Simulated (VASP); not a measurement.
Here is a VASP 6.6.1 calculation.

The input INCAR:

```
PREC = Accurate ; ENCUT = 600
EDIFF = 1E-6 ; ISMEAR = 0
SIGMA = 0.1 ; LREAL = F
LASPH = T ; NELM = 200
ALGO = Normal ; ISIF = 2
LWAVE = F ; LCHARG = T
ISPIN = 2 ; MAGMOM = 0.74 0.74
LORBIT = 11 ; LMAXMIX = 4
GGA = PS ; LELF = T
LVHAR = T ; NBANDS = 21
GGA_COMPAT = F
```

File KPOINTS:

```
regular mesh
0
Gamma
  6 6 4
```

File POSCAR:

```
Ni
1.0
    2.4468284809      0.0000000000      0.0000000000
   -1.2234142405      2.1190156232      0.0000000000
    0.0000000000      0.0000000000      4.0178907201
Ni
2
Direct
    0.3333333333      0.6666666667      0.2500000000
    0.6666666667      0.3333333333      0.7500000000
```

Potentials or basis: VASP PAW PBE potentials, release 64 (Ni).

Run with:

```bash
$ cat potpaw_PBE.64/Ni/POTCAR > POTCAR
$ mpirun -np 1 vasp_std > vasp.out
```

(1) What does it give for the net moment?

(2) Predict the site moments.

(3) Predict the pressure.

Answers

(1) 1.30 μB per cell.

(2) Ni +0.66 μB.

(3) -0.7 GPa.

Caveat: the k points lie up to 0.49 Å⁻¹ apart; the PAW data sets were made with another functional, which shifts forces and pressure a little.

Run time: the PBEsol single point behind this (2 atoms in its input) took 24 s (wall time) on one MPI rank of Intel Xeon 8481C. The host was shared, so the time is rough.
